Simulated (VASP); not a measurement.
Set up this calculation in VASP 6.6.1, as the native input.

```
Task                   : single point
Functional             : r2SCAN
Potentials or basis    : VASP PAW PBE potentials, release 64 (Ni, Ge_d)
Cutoff                 : 520 eV
k mesh                 : 14 × 14 × 14
Occupations            : gaussian, width 0.1 eV
Spin                   : no spin polarisation
Dipole correction      : no
Further INCAR settings : ALGO = Normal; EDIFF = 1e-07; NBANDS = 30
```

The system is Ni3Ge.

```xyz
4
Lattice="3.6386 0.0000 0.0000 0.0000 3.6386 0.0000 0.0000 0.0000 3.4690" Properties=species:S:1:pos:R:3 pbc="T T T"
Ni    1.8193    0.0000    1.7345
Ni    0.0000    1.8193    1.7345
Ni    1.8193    1.8193    0.0000
Ge    0.0000    0.0000    0.0000
```

This cell differs from its parent crystal: biaxial strain in the a-b plane: +3.0 %.

One way to write it, as run:

POSCAR

```
Ni3Ge
1.0
    3.6385954004      0.0000000000      0.0000000000
    0.0000000000      3.6385954004      0.0000000000
    0.0000000000      0.0000000000      3.4690297895
Ni Ge
3 1
Direct
    0.5000000000      0.0000000000      0.5000000000
    0.0000000000      0.5000000000      0.5000000000
    0.5000000000      0.5000000000      0.0000000000
    0.0000000000      0.0000000000      0.0000000000
```

INCAR.step1

```
SYSTEM = Ni3Ge
PREC = Accurate
ENCUT = 520
ISMEAR = 0
SIGMA = 0.1
LREAL = .False.
LASPH = .True.
NELM = 80
NBANDS = 30
GGA = PE
ALGO = Normal
EDIFF = 1E-4
LWAVE = .True.
LCHARG = .False.
```

INCAR.step2

```
SYSTEM = Ni3Ge
PREC = Accurate
ENCUT = 520
EDIFF = 1E-7
ISMEAR = 0
SIGMA = 0.1
LREAL = .False.
LASPH = .True.
NELM = 80
ALGO = Normal
ISIF = 2
LWAVE = .False.
LCHARG = .False.
METAGGA = R2SCAN
LMIXTAU = .True.
NBANDS = 30
ISTART = 1
```

KPOINTS

```
regular mesh
0
Gamma
  14 14 14
  0 0 0
```

Potentials or basis: VASP PAW PBE potentials, release 64 (Ni, Ge_d).

The run is started by

```sh
$ cat potpaw_PBE.64/Ni/POTCAR potpaw_PBE.64/Ge_d/POTCAR > POTCAR
$ cp INCAR.step1 INCAR
$ mpirun -np 1 vasp_std > vasp.out
$ cp INCAR.step2 INCAR
$ mpirun -np 1 vasp_std > vasp.out
```

It gave:

The pressure is -7.5 GPa. The band gap on the k mesh is zero (bands 22 and 23 overlap by 0.35 eV).

Caveat: the cell differs from its parent crystal (biaxial strain in the a-b plane: +3.0 %); the stress differs along the axes, from -9 to -4 GPa; the PAW data sets were made with another functional, which shifts forces and pressure a little.

Run time: 21 min on 1 thread of Intel(R) Xeon(R) 6975P-C (Granite Rapids) (shared host), peak memory 0.44 GiB.
